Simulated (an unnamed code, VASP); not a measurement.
# One calculation of Hf16SiO32, two programs

```
Hf O Si
1.0
    -5.21946    5.00476    5.03268
     5.21946   -5.00476    5.03268
     5.21946    5.00476   -5.03268
Hf O Si
16 32 1
Cartesian
  0.1429 1.3636 1.3351
  0.1809 1.4573 6.1937
  0.2739 6.3044 1.1476
  5.3797 1.3429 1.1973
  2.3383 1.3877 -1.0168
  2.4499 1.3586 3.7431
  2.4304 6.3608 -1.3106
  7.6337 1.3941 -1.3178
  -2.4273 3.6740 6.3217
  2.8207 -1.4251 6.1512
  2.8081 3.6874 1.2845
  2.7121 3.7303 6.1307
  -0.2441 3.7465 3.7298
  5.0374 -1.3501 3.7193
  5.0290 3.7313 -1.2875
  5.1201 3.7363 3.6717
  1.9312 0.4271 1.8407
  1.8757 0.1771 7.3360
  1.9969 5.4336 1.8442
  7.1516 0.4185 1.8310
  -4.6052 5.4083 4.5501
  0.6363 0.4365 4.3664
  0.6236 5.4163 -0.6993
  0.6252 5.5057 4.3047
  -1.3809 2.2900 2.4978
  -1.3344 2.2519 7.4992
  -1.4653 7.0397 2.4055
  3.8858 2.2831 2.4841
  -1.2954 2.2864 4.9933
  3.9670 -2.7654 5.0041
  3.9525 2.3457 -0.0422
  4.0579 2.4220 4.9788
  1.2958 2.7950 0.0823
  1.1789 2.9943 4.9556
  1.4096 7.7507 -0.0642
  6.5438 2.7692 -0.0537
  1.2884 2.7087 2.5524
  6.4869 -2.3002 2.5707
  6.4022 2.7362 -2.5782
  6.4629 2.6913 2.4452
  -0.5047 4.4743 1.8119
  4.6206 -0.4180 1.8221
  4.4895 4.5934 -3.1091
  4.6002 4.6547 1.8117
  -1.9269 4.6977 4.5280
  3.1608 -0.5871 4.0107
  3.2330 4.6186 -0.6417
  3.2571 4.6507 4.2877
  2.8492 1.1005 6.2840
```

Alike in both runs: task single point; functional PBE; k mesh 2 × 2 × 2; occupations gaussian, width 0.05 eV; collinear spin.

```csv
,VASP,unnamed code
version,VASP 6.6.1,unnamed code
potentials or method,"VASP PAW PBE potentials, release 64 (Hf_pv, O, Si)","scalar-relativistic, plane waves, PAW"
plane-wave cutoff (eV),520,420
valence electrons in the cell,356,612
```

The unnamed code gave:

- gap on the k mesh at the Fermi level (eV): 1.59
- rms of the force components (eV/Å): 0.004
- net moment per atom (μB): 0.00

Problem. What did VASP give for the same quantities?

Solution. gap on the k mesh at the Fermi level (eV): 1.58; rms of the force components (eV/Å): 0.036; net moment per atom (μB): 0.00.

Atom by atom the forces differ by 0.036 eV/Å (rms over components). VASP's potentials hold 356 valence electrons a cell and the unnamed code's 612, so a difference there can come from the potentials and not from the codes. The unnamed code's warnings: seeded moment not kept.

The k mesh is coarse, so the values compare programs but aren't converged. Spin-orbit coupling is off throughout.

How long it took:

- unnamed code: 277 s of wall time on 4 threads of an Intel Xeon Platinum 8259CL (Skylake/Cascade Lake), started by `dft run input.yaml --threads 4 --pin off --max-ram 10240MiB --backend cpu --events-out ev --progress --plain --runs-dir out`.

Each run was timed once on a host shared with other jobs, which can slow it. A time includes anything else that the run computed. The unnamed code was a development build. These times show the scale of the cost.
